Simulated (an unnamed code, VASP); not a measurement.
One calculation of PtSe2, two programs

The input INCAR:

```
SYSTEM = PtSe2
  PREC = Accurate
  ENCUT = 520
  EDIFF = 1E-7
  ISMEAR = -1
  SIGMA = 0.02
  LREAL = .FALSE.
  LASPH = .TRUE.
  NELM = 100
  ALGO = Normal
  ISIF = 2
  LWAVE = .FALSE.
  LCHARG = .FALSE.
  LDIPOL = .TRUE.
  IDIPOL = 3
  DIPOL = 0.5 0.5 0.299
  GGA = PE
  NBANDS = 18
```

KPOINTS

```
regular mesh
0
G
  12 12 1
  0 0 0
```

POSCAR

```
PtSe2
1.0
    3.8508986511      0.0000000000      0.0000000000
   -1.9254493255      3.3349760592      0.0000000000
    0.0000000000      0.0000000000     30.0620632936
Pt Se
1 2
Direct
    0.0000000000      0.0000000000      0.2993806484
    0.3333333333      0.6666666667      0.3406830110
    0.6666666667      0.3333333333      0.2580782857
```

Input for the unnamed code:

```yaml
crystal:
  lattice:
    - [3.8508986511, 0.0, 0.0]
    - [-1.9254493255, 3.3349760592, 0.0]
    - [0.0, 0.0, 30.0620632936]
  atoms:
    - { symbol: Pt, position: [0.0, 0.0, 0.2993806484] }
    - { symbol: Se, position: [0.3333333333, 0.6666666667, 0.340683011] }
    - { symbol: Se, position: [0.6666666667, 0.3333333333, 0.2580782857] }
  periodic: [true, true, false]
kpoints:
  mp_grid: { grid: [12, 12, 1] }
  band_path:
    path:
      - [0.0, 0.0, 0.0]
      - [0.5, 0.0, 0.0]
      - [0.3333333333, 0.3333333333, 0.0]
      - [0.2, 0.0, 0.0]
      - [-0.140625, 0.28125, 0.0]
      - [0.0, 0.236979, 0.0]
    npoints: 1
hamiltonian:
  xc: pbe
scf:
  occupations: { method: fermi_dirac, width: 0.02 }
  n_extra_bands: 4
output:
  forces: true
  stress: true
  eigenvalues: true
```

Change from the starting cell: hydrostatic strain +4.0%.

Alike in both runs: task single point; functional PBE; k mesh 12 × 12 × 1; occupations fermi-dirac, width 0.02 eV; no spin polarisation.

|  | VASP | unnamed code |
| --- | --- | --- |
| version | VASP 6.6.1 | unnamed code |
| potentials or method | VASP PAW PBE potentials, release 64 (Pt, Se) | plane waves, PAW |
| plane-wave cutoff (eV) | 520 | 420 |
| valence electrons in the cell | 22 | 50 |

VASP gave:

- gap on the k mesh at the Fermi level (eV): 1.18
- rms of the force components (eV/Å): 0.052

Q: What did the unnamed code give for the same quantities?

A: gap on the k mesh at the Fermi level (eV): 1.19; rms of the force components (eV/Å): 0.054.

Atom by atom the forces differ by 0.001 eV/Å (rms over components). The functional is the same, so the differences come from potentials, cutoffs and numerics. VASP's potentials hold 22 valence electrons a cell and the unnamed code's 50, so a difference there can come from the potentials and not from the codes.

Neither program's run includes spin-orbit coupling.

How long it took:

|  | unnamed code | VASP |
| --- | --- | --- |
| wall time | 5.3 s | not given |
| run on | 2 threads | 1 core |
| processor | AMD EPYC 7R13 (Zen 3) | AMD EPYC 9R45 (Zen 5) |
| launch command | `dft run input.yaml --threads 2 --pin off --max-ram 20275MiB --backend cpu --events-out ev --progress --plain --runs-dir out` | `mpirun -np 1 vasp_std > vasp.out` |

Each run was timed once on a shared host, so it is rough. A time includes anything else that the run computed. The unnamed code was a development build.
